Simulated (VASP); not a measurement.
# Al4B3P (Cm) in VASP: a series of runs

Runs on Al4B3P. Level: PBE. Tasks: single point.

All numbers are computed with VASP 6.6.1; they aren't measurements. Logs are shortened: lines on timing, memory, paths and dates and some standing lists are left out, and cuts for length are marked.

### 1 The cell of the first run

It takes space group Cm (No. 8, monoclinic). The conventional cell has a = 6.351 Å, b = 3.432 Å, c = 9.466 Å, α = 90.00°, β = 95.64°, γ = 90.00°. Within 3.1 Å of Al (site symmetry m) lie 3 B at 2.35 to 2.79 Å and 3 P at 2.53 to 2.58 Å and 4 Al at 2.73 to 2.98 Å. Al (site symmetry m) has 6 B at 2.10 to 2.35 Å and 1 Al at 2.59 Å within 2.8 Å. Al (site symmetry m) has 2 B at 2.34 Å and 3 P at 2.42 to 2.57 Å and 2 Al at 2.59 to 2.98 Å within 3.1 Å. Al (site symmetry m) has 6 B at 2.13 to 2.38 Å and 5 Al at 2.73 to 3.05 Å within 3.1 Å. B (site symmetry m) has 2 B at 1.72 to 1.76 Å and 6 Al at 2.35 to 2.38 Å within 2.4 Å. B (site symmetry m) has 1 B at 1.72 Å and 5 Al at 2.10 to 2.34 Å within 2.4 Å. B (site symmetry m) has 1 B at 1.76 Å and 5 Al at 2.13 to 2.35 Å within 2.4 Å. Within 3.2 Å of P (site symmetry m) lie 6 Al at 2.42 to 2.58 Å and 1 B at 3.17 Å.

### 2 Single point, PBE

Input file INCAR:

```
SYSTEM = Al4B3P
  PREC = Accurate
  ENCUT = 500
  EDIFF = 1E-6
  ISMEAR = 0
  SIGMA = 0.1
  LREAL = .False.
  LASPH = .True.
  NELM = 120
  ALGO = Normal
  ISIF = 2
  LWAVE = .False.
  LCHARG = .False.
  GGA = PE
  NBANDS = 23
  GGA_COMPAT = .False.
```

Input file KPOINTS:

```
Automatic mesh
0
Gamma
  6 6 2
  0 0 0
```

Input file POSCAR:

```
Al4B3P
1.0
    3.1756283263     -1.7160407474      0.0000000000
    3.1756283263      1.7160407474      0.0000000000
   -0.9294659021      0.0000000000      9.4199631355
Al B P
4 3 1
Direct
    0.5374574018      0.5374574018      0.6637410949
    0.6586367772      0.6586367772      0.1200409264
    0.4657923322      0.4657923322      0.3482689433
    0.2701860998      0.2701860998      0.8720726826
    0.9639064092      0.9639064092      0.9990476617
    0.9860261713      0.9860261713      0.1816294608
    0.9382075159      0.9382075159      0.8125784833
    0.1845900930      0.1845900930      0.5026207470
```

Potentials or basis: VASP PAW PBE potentials, release 64 (Al, B, P).

Started as:

```
cat potpaw_PBE.64/Al/POTCAR potpaw_PBE.64/B/POTCAR potpaw_PBE.64/P/POTCAR > POTCAR
mpirun -np 1 vasp_std > vasp.out
```

OUTCAR:

```text
SYSTEM = Al4B3P
   PREC = Accurate
   ENCUT = 500
   EDIFF = 1E-6
   ISMEAR = 0
   LREAL = .False.
   LASPH = .True.
   NELM = 120
   ISIF = 2
   GGA = PE

 ion  position               nearest neighbor table
   1  0.537  0.537  0.664-   7 2.35   7 2.35   8 2.53   8 2.53   8 2.58   4 2.73   4 2.91   4 2.91
                             3 2.98
   2  0.659  0.659  0.120-   6 2.10   6 2.15   6 2.15   5 2.35   5 2.35   5 2.35   3 2.59   4 3.05
                             4 3.05   4 3.23   3 3.25   3 3.25
   3  0.466  0.466  0.348-   6 2.34   6 2.34   8 2.42   8 2.57   8 2.57   2 2.59   1 2.98   2 3.25
                             2 3.25
   4  0.270  0.270  0.872-   7 2.13   7 2.13   7 2.13   5 2.37   5 2.37   5 2.38   1 2.73   1 2.91
                             1 2.91   2 3.05   2 3.05   2 3.23
   5  0.964  0.964  0.999-   6 1.72   7 1.76   2 2.35   2 2.35   2 2.35   4 2.37   4 2.37   4 2.38

   6  0.986  0.986  0.182-   5 1.72   2 2.10   2 2.15   2 2.15   3 2.34   3 2.34
   7  0.938  0.938  0.813-   5 1.76   4 2.13   4 2.13   4 2.13   1 2.35   1 2.35
   8  0.185  0.185  0.503-   3 2.42   1 2.53   1 2.53   3 2.57   3 2.57   1 2.58

  LATTYP: Found a base centered monoclinic cell.
 ALAT       =     6.3512566526
 B/A-ratio  =     0.5403783350
 C/A-ratio  =     1.4903676065
 COS(beta)  =    -0.0981929701

  Lattice vectors:

 A1 = (   3.1756283263,  -1.7160407474,   0.0000000000)
 A2 = (   3.1756283263,   1.7160407474,   0.0000000000)
 A3 = (  -0.9294659021,   0.0000000000,   9.4199631355)

Analysis of symmetry for initial positions (statically):
=====================================================================
 Subroutine PRICEL returns:
 Original cell was already a primitive cell.

 Routine SETGRP: Setting up the symmetry group for a
 base centered monoclinic supercell.

 Subroutine GETGRP returns: Found  2 space group operations
 (whereof  2 operations were pure point group operations)
 out of a pool of  4 trial point group operations.

The static configuration has the point symmetry C_1h.

Analysis of symmetry for dynamics (positions and initial velocities):
=====================================================================
 Subroutine PRICEL returns:
 Original cell was already a primitive cell.

 Routine SETGRP: Setting up the symmetry group for a
 base centered monoclinic supercell.

 Subroutine GETGRP returns: Found  2 space group operations
 (whereof  2 operations were pure point group operations)
 out of a pool of  4 trial point group operations.

The dynamic configuration has the point symmetry C_1h.

 Subroutine INISYM returns: Found  2 space group operations
 (whereof  2 operations are pure point group operations),
 and found     1 'primitive' translations

----------------------------------------------------------------------------------------

                                     Primitive cell

  volume of cell :     102.6683

  direct lattice vectors                    reciprocal lattice vectors
     3.175628326 -1.716040747  0.000000000     0.157449156 -0.291368373  0.015535477
     3.175628326  1.716040747  0.000000000     0.157449156  0.291368373  0.015535477
    -0.929465902  0.000000000  9.419963135     0.000000000  0.000000000  0.106157528

  length of vectors
     3.609627559  3.609627559  9.465707176     0.331552585  0.331552585  0.106157528

  position of ions in fractional coordinates (direct lattice)
     0.537457402  0.537457402  0.663741095
     0.658636777  0.658636777  0.120040926
     0.465792332  0.465792332  0.348268943
     0.270186100  0.270186100  0.872072683
     0.963906409  0.963906409  0.999047662
     0.986026171  0.986026171  0.181629461
     0.938207516  0.938207516  0.812578483
     0.184590093  0.184590093  0.502620747

  ion indices of the primitive-cell ions
   primitive index   ion index
                 1           1
                 2           2
                 3           3
                 4           4
                 5           5
                 6           6
                 7           7
                 8           8

----------------------------------------------------------------------------------------

 KPOINTS: Automatic mesh

Automatic generation of k-mesh.
 Grid dimensions read from file:
 generate k-points for:    6    6    2

 Generating k-lattice:

  Cartesian coordinates                     Fractional coordinates (reciprocal lattice)
     0.026241526 -0.048561395  0.002589246     0.166666667  0.000000000  0.000000000
     0.026241526  0.048561395  0.002589246     0.000000000  0.166666667  0.000000000
     0.000000000  0.000000000  0.053078764     0.000000000  0.000000000  0.500000000

  Length of vectors
     0.055258764  0.055258764  0.053078764

  Shift w.r.t. Gamma in fractional coordinates (k-lattice)
     0.000000000  0.000000000  0.000000000

 Subroutine IBZKPT returns following result:
 ===========================================

 Found     26 irreducible k-points:

 Following reciprocal coordinates:
            Coordinates               Weight
  0.000000  0.000000  0.000000      1.000000
  0.166667  0.000000  0.000000      4.000000
  0.333333  0.000000  0.000000      4.000000
  0.500000  0.000000  0.000000      2.000000
  0.166667  0.166667  0.000000      2.000000
  0.333333  0.166667  0.000000      4.000000
[... 16 lines left out ...]
  0.333333  0.333333  0.500000      2.000000
  0.500000  0.333333  0.500000      4.000000
 [... further k-points ...]
   k-points           NKPTS =     26   k-points in BZ     NKDIM =     26   number of bands    NBANDS=     23
   number of dos      NEDOS =    301   number of ions     NIONS =      8
   total plane-waves  NPLWV =  54880
   dimension x,y,z NGX =    28 NGY =   28 NGZ =   70
   dimension x,y,z NGXF=    56 NGYF=   56 NGZF=  140
   ions per type =               4   3   1
   NGX,Y,Z   is equivalent  to a cutoff of  12.90, 12.90, 12.29 a.u.
   NGXF,Y,Z  is equivalent  to a cutoff of  25.79, 25.79, 24.59 a.u.
 SYSTEM =  Al4B3P
   PREC   = accura    normal or accurate (medium, high low for compatibility)
   ISTART =      0    job   : 0-new  1-cont  2-samecut
   ICHARG =      2    charge: 1-file 2-atom 10-const
   ISPIN  =      1    spin polarized calculation?
   LNONCOLLINEAR =      F non collinear calculations
   LSORBIT =      F    spin-orbit coupling
   LASPH  =      T    aspherical Exc in radial PAW
   ENCUT  =  500.0 eV  36.75 Ry    6.06 a.u.   6.58  6.58 17.26*2*pi/ulx,y,z
   NELM   =    120;   NELMIN=  2; NELMDL= -5     # of ELM steps
   EDIFF  = 0.1E-05   stopping-criterion for ELM
   LREAL  =      F    real-space projection
   EDIFFG = 0.1E-04   stopping-criterion for IOM
   NSW    =      0    number of steps for IOM
   IBRION =     -1    ionic relax: 0-MD 1-quasi-New 2-CG
   NFREE  =      0    steps in history (QN), initial steepest desc. (CG)
   ISIF   =      2    stress and relaxation
   ISYM   =      2    0-nonsym 1-usesym 2-fastsym
   POTIM  = 0.5000    time-step for ionic-motion
   TEBEG  =    0.0;   TEEND  =   0.0 temperature during run
   PSTRESS=    0.0 pullay stress
   NELECT =      26.0000    total number of electrons
   NUPDOWN=      -1.0000    fix difference up-down
   EMIN   =  10.00;   EMAX   =-10.00  energy-range for DOS
   EFERMI =   0.00;   METHOD = LEGACY
   ISMEAR =     0;   SIGMA  =   0.10  broadening in eV -4-tet -1-fermi 0-gaus
   EFERMI_NEDOS =   21; number of points for ismear=-14 and -15
   IALGO  =     38    algorithm
   IMIX   =      4    mixing-type and parameters
     AMIX     =   0.40;   BMIX     =  1.00
     AMIX_MAG =   1.60;   BMIX_MAG =  1.00
  volume/ion in A,a.u.               =      12.83        86.61
  Fermi-wavevector in a.u.,A,eV,Ry     =   1.035747  1.957279 14.595954  1.072772
  Thomas-Fermi vector in A             =   2.170105
   LORBIT       =      0    0 simple, 1 ext, 2 COOP (PROOUT), +10 PAW based schemes
   GGA     = PE    functional components
   LHFCALC =     F    Hartree Fock is set to
   AEXX    =    0.0000 exact exchange contribution
   IVDW    =     0    specifies the selected vdW correction
   LEPSILON=     F    determine dielectric tensor
   LRPA    =     F    only Hartree local field effects (RPA)
 non-spin polarized calculation
 Gauss-broadening in eV      SIGMA  =   0.10
  energy-cutoff  :      500.00
  volume of cell :      102.67
 maximum number of plane-waves:      2624
 NGX is ok and might be reduce to    28

 number of electron      26.0000000 magnetization

 Free energy of the ion-electron system (eV)
  ---------------------------------------------------
  ext. energy  EPLUGINS =         0.00000000
  ---------------------------------------------------
  free energy    TOTEN  =       -39.95254274 eV

  energy without entropy =      -39.94155417  energy(sigma->0) =      -39.94704845

 E-fermi :   7.6923     XC(G=0): -10.5851

 val. band max:        7.6636796551   @ k =  -0.3333   0.3333   0.5000
 cond. band min:       7.7150820485   @ k =   0.1667   0.1667   0.5000
 fundamental gap:      0.0514023934
 Fermi energy:         7.6922748623

 k-point     1 :       0.0000    0.0000    0.0000
  band No.  band energies     occupation
      1      -5.6235      2.00000
      2      -4.7051      2.00000
      3      -3.4878      2.00000
      4       0.6390      2.00000
      5       0.7914      2.00000
      6       5.0880      2.00000
[... 15 lines left out ...]
     22      12.7804      0.00000
     23      12.8770      0.00000

 k-point     2 :       0.1667    0.0000    0.0000
  band No.  band energies     occupation
      1      -5.2417      2.00000
      2      -4.3503      2.00000
      3      -3.1072      2.00000
      4       0.9011      2.00000
      5       1.1677      2.00000
      6       3.7714      2.00000
[... 15 lines left out ...]
     22      13.0564      0.00000
     23      13.5659      0.00000

 k-point     3 :       0.3333    0.0000    0.0000
  band No.  band energies     occupation
      1      -4.1593      2.00000
      2      -3.3889      2.00000
      3      -2.0290      2.00000
      4       0.8768      2.00000
      5       1.6801      2.00000
      6       1.8389      2.00000
[... 15 lines left out ...]
     22      13.9157      0.00000
     23      14.3832      0.00000

 k-point     4 :       0.5000    0.0000    0.0000
  band No.  band energies     occupation
      1      -3.0558      2.00000
      2      -2.6604      2.00000
      3      -0.9710      2.00000
      4      -0.5914      2.00000
      5       0.7402      2.00000
      6       0.9913      2.00000
[... 15 lines left out ...]
     22      13.4939      0.00000
     23      14.0376      0.00000

 k-point     5 :       0.1667    0.1667    0.0000
  band No.  band energies     occupation
      1      -5.2779      2.00000
      2      -4.3943      2.00000
      3      -3.1408      2.00000
      4       0.7577      2.00000
      5       1.2344      2.00000
      6       3.2706      2.00000
[... 434 lines left out ...]
 k-point    22 :      -0.1667    0.1667    0.5000
  band No.  band energies     occupation
      1      -4.2760      2.00000
      2      -4.0426      2.00000
      3      -1.8439      2.00000
      4       0.1887      2.00000
      5       2.1123      2.00000
      6       2.7011      2.00000
[... 15 lines left out ...]
     22      12.4924      0.00000
     23      13.0776      0.00000

 k-point    23 :       0.3333    0.3333    0.5000
  band No.  band energies     occupation
      1      -4.1621      2.00000
      2      -3.8400      2.00000
      3      -1.8532      2.00000
      4       0.3016      2.00000
      5       0.8787      2.00000
      6       1.7400      2.00000
[... 15 lines left out ...]
     22      14.0990      0.00000
     23      14.7000      0.00000

 k-point    24 :       0.5000    0.3333    0.5000
  band No.  band energies     occupation
      1      -3.3616      2.00000
      2      -3.0395      2.00000
      3      -1.3114      2.00000
      4      -0.1408      2.00000
      5       1.0619      2.00000
      6       1.4891      2.00000
[... 15 lines left out ...]
     22      14.1639      0.00000
     23      14.5089      0.00000

 [... further k-points ...]
[... 5 lines left out ...]
  --------------------------------------------------------------------------------------
  -------------------------------------------------------------------------------------
  Total        0.0608406     -0.0445326      0.0071608      0.0000000      0.0000000     -0.0045748
  in kB        0.9494396     -0.6949474      0.1117473      0.0000000      0.0000000     -0.0713917
  external PRESSURE =       0.1220798 kB  Pullay stress =       0.0000000 kB

 VOLUME and BASIS-vectors are now :
 -----------------------------------------------------------------------------
  energy-cutoff  :      500.00
  volume of cell :      102.67
      direct lattice vectors                 reciprocal lattice vectors
     3.175628326 -1.716040747  0.000000000     0.157449156 -0.291368373  0.015535477
     3.175628326  1.716040747  0.000000000     0.157449156  0.291368373  0.015535477
    -0.929465902  0.000000000  9.419963135     0.000000000  0.000000000  0.106157528

 POSITION                                       TOTAL-FORCE (eV/Angst)
 -----------------------------------------------------------------------------------
      2.79661      0.00000      6.25242        -0.014664      0.000000      0.025203
      4.07160      0.00000      1.13078        -0.003414      0.000000     -0.014826
      2.63466      0.00000      3.28068        -0.008253      0.000000     -0.006522
      0.90546      0.00000      8.21489        -0.008162      0.000000     -0.005164
      5.19344      0.00000      9.41099         0.003346      0.000000     -0.006647
      6.09369      0.00000      1.71094         0.004963      0.000000      0.013112
      5.20353      0.00000      7.65446         0.017297      0.000000      0.008687
      0.70521      0.00000      4.73467         0.008886      0.000000     -0.013842
 -----------------------------------------------------------------------------------
    total drift:                                0.000200     -0.000000      0.000149

  FREE ENERGIE OF THE ION-ELECTRON SYSTEM (eV)
  ---------------------------------------------------
  free  energy   TOTEN  =       -39.9525427374 eV

  energy  without entropy=      -39.9415541708  energy(sigma->0) =      -39.94704845
```

It took 56 s on 1 thread of Intel Xeon 8481C, shared host; peak memory 0.24 GiB.

What came out:

- Free energy: -39.9525 eV
- Pressure: 0.0 GPa
- Largest force: 0.029 eV/Å
- Band gap on the k mesh: zero (bands 13 and 14 overlap by 2.73 eV)

Forces in eV/Å, atoms in the order of the input:
```
Al  -0.015  0.000  0.025
Al  -0.003  0.000 -0.015
Al  -0.008  0.000 -0.007
Al  -0.008  0.000 -0.005
B    0.003  0.000 -0.007
B    0.005  0.000  0.013
B    0.017  0.000  0.009
P    0.009  0.000 -0.014
```

Levels at points of the mesh, in eV from the Fermi level:
| k point | band 10 | band 11 | band 12 | band 13 | band 14 | band 15 | band 16 | band 17 |
| --- | --- | --- | --- | --- | --- | --- | --- | --- |
| (0.00, 0.00, 0.00) | -0.40 | -0.27 | 0.19 | 0.88 | 2.24 | 3.12 | 3.16 | 3.38 |
| (0.50, 0.00, 0.00) | -2.79 | -2.56 | -1.74 | -1.67 | -0.18 | 0.70 | 0.90 | 1.62 |
| (0.50, 0.50, 0.00) | -2.93 | -2.58 | -1.45 | -1.36 | 0.92 | 1.59 | 2.27 | 2.28 |
| (0.00, 0.00, 0.50) | -0.29 | -0.26 | 0.16 | 1.28 | 2.45 | 3.01 | 3.19 | 3.27 |
| (0.50, 0.00, 0.50) | -2.84 | -2.41 | -1.95 | -1.15 | -0.16 | 1.06 | 1.42 | 1.65 |
| (0.50, 0.50, 0.50) | -2.88 | -1.97 | -1.00 | -0.65 | 0.28 | 1.19 | 1.68 | 1.69 |

(Continued in part 2 of 2.)

The gap in the log of VASP goes by the Fermi energy; the results here count the filled bands.